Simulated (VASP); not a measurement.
Input of a VASP 6.6.1 run:

File POSCAR:

```
Ru
1.0
    2.6692306523      0.0000000000      0.0000000000
   -1.3346153261      2.3116215535      0.0000000000
    0.0000000000      0.0000000000      4.2240293924
Ru
2
Direct
    0.6666666667      0.3333333333      0.7500000000
    0.3333333333      0.6666666667      0.2500000000
```

File INCAR.step1:

```
PREC = Accurate
ENCUT = 460
EDIFF = 1E-5
ISMEAR = -1
SIGMA = 0.05
LREAL = F
LASPH = T
NELM = 120
ALGO = Normal
ISIF = 2
LWAVE = T
GGA = PE
NBANDS = 23
GGA_COMPAT = F
```

File INCAR.step2:

```
PREC = Accurate
ENCUT = 460
EDIFF = 1E-6
ISMEAR = -1
SIGMA = 0.05
LREAL = F
LASPH = T
NELM = 120
ALGO = Normal
ISIF = 2
LWAVE = F
LCHARG = T
METAGGA = R2SCAN
LHFCALC = T
AEXX = 0.1
LMIXTAU = T
PRECFOCK = Normal
LELF = T
LVHAR = T
ISTART = 1
NBANDS = 23
GGA_COMPAT = F
```

KPOINTS

```
regular mesh
0
Gamma
  6 6 3
```

Potentials or basis: VASP PAW PBE potentials, release 64 (Ru_sv).

Run with:

```sh
$ cat potpaw_PBE.64/Ru_sv/POTCAR > POTCAR
$ cp INCAR.step1 INCAR
$ mpirun -np 1 vasp_std > vasp.out
$ cp INCAR.step2 INCAR
$ mpirun -np 1 vasp_std > vasp.out
```

(1) Predict the band gap on the k mesh.

(2) What does it give for the pressure?

Results:

(1) zero (bands 16 and 17 overlap by 3.95 eV).

(2) 7.8 GPa.

Caveat: the k points lie up to 0.50 Å⁻¹ apart, too coarse for converged energies and pressures of a metal; the PAW data sets were made with another functional, which shifts forces and pressure a little.

Run time: the r2SCANh single point behind this (2 atoms in its input) took 49 min on one MPI rank of AMD EPYC 7R43 (Zen 3). The host was shared with other jobs, which can slow a run.
